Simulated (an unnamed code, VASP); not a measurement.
Two plane-wave programs on Ca2AlO

Contents of INCAR:

```
SYSTEM = Ca2AlO
PREC = Accurate
ENCUT = 600
EDIFF = 1E-7
ISMEAR = 0
SIGMA = 0.1
LREAL = .False.
LASPH = .True.
NELM = 100
ALGO = Normal
ISIF = 3
LWAVE = .False.
LCHARG = .False.
GGA = PE
IBRION = 2
NSW = 90
EDIFFG = -0.04
```

Contents of KPOINTS:

```
regular mesh
0
Gamma
  6 6 6
  0 0 0
```

Contents of POSCAR:

```
Ca2AlO
1.0
    1.7479993100      1.0092078700      6.2900539000
   -1.7479993100      1.0092078700      6.2900539000
    0.0000000000     -2.0184157400      6.2900539000
Ca Al O
2 1 1
Direct
    0.2638869000      0.2638869000      0.2638869000
    0.7361131000      0.7361131000      0.7361131000
    0.0000000000      0.0000000000      0.0000000000
    0.5000000000      0.5000000000      0.5000000000
```

Input for the unnamed code:

```yaml
crystal:
  lattice:
    - [1.74799931, 1.00920787, 6.2900539]
    - [-1.74799931, 1.00920787, 6.2900539]
    - [0.0, -2.01841574, 6.2900539]
  atoms:
    - { symbol: Ca, position: [0.2638869, 0.2638869, 0.2638869] }
    - { symbol: Ca, position: [0.7361131, 0.7361131, 0.7361131] }
    - { symbol: Al, position: [0.0, 0.0, 0.0] }
    - { symbol: O, position: [0.5, 0.5, 0.5] }
basis:
  ecutwfc: 420
kpoints:
  mp_grid: { grid: [6, 6, 6] }
hamiltonian:
  xc: pbe
scf:
  occupations: { method: gaussian, width: 0.1 }
  lower_state_search: "off"
output:
  forces: true
  stress: true
  eigenvalues: true
relax:
  adjacent_minimum: "off"
  f_tol: 0.04
  max_steps: 70
  cell: { stress_tol: 0.4 }
```

Change from the starting cell: species swapped into the NaVSe2 type (R-3m, No. 166).

Alike in both runs: task relaxation of cell and atoms; functional PBE; k mesh 6 × 6 × 6; occupations gaussian, width 0.1 eV; no spin polarisation.

|  | VASP | unnamed code |
| --- | --- | --- |
| version | VASP 6.6.1 | unnamed code |
| potentials or method | VASP PAW PBE potentials, release 64 (Ca_sv, Al, O), cutoff 600 eV | scalar-relativistic, plane waves, PAW |
| valence electrons in the cell | 29 | 29 |

```csv
,VASP,unnamed code,unnamed code less VASP
"gap on the k mesh at the Fermi level, each at its own relaxed structure (eV)",none,none,-
relaxed volume (Å³/atom),20.46,20.51,+0.054
relaxed cell length with the largest relative difference (Å),8.081,8.117,+0.0360
```

A gap of «none» marks a metal or a gap that the smearing closes.

Noted on VASP's run: the volume moved by over 15 %.

Run times:

- unnamed code: 82 s of wall time on 1 thread of an Intel Xeon at 2.5 GHz (Skylake/Cascade Lake), started by `dft run input.yaml --threads 1 --pin off --max-ram 2560MiB --backend cpu --events-out ev --progress --plain --runs-dir out`.

Each run was timed once on a shared host, so it is rough. The unnamed code's time covers its whole relaxation, of 13 steps. The unnamed code was a development build. These times show the scale of the cost.
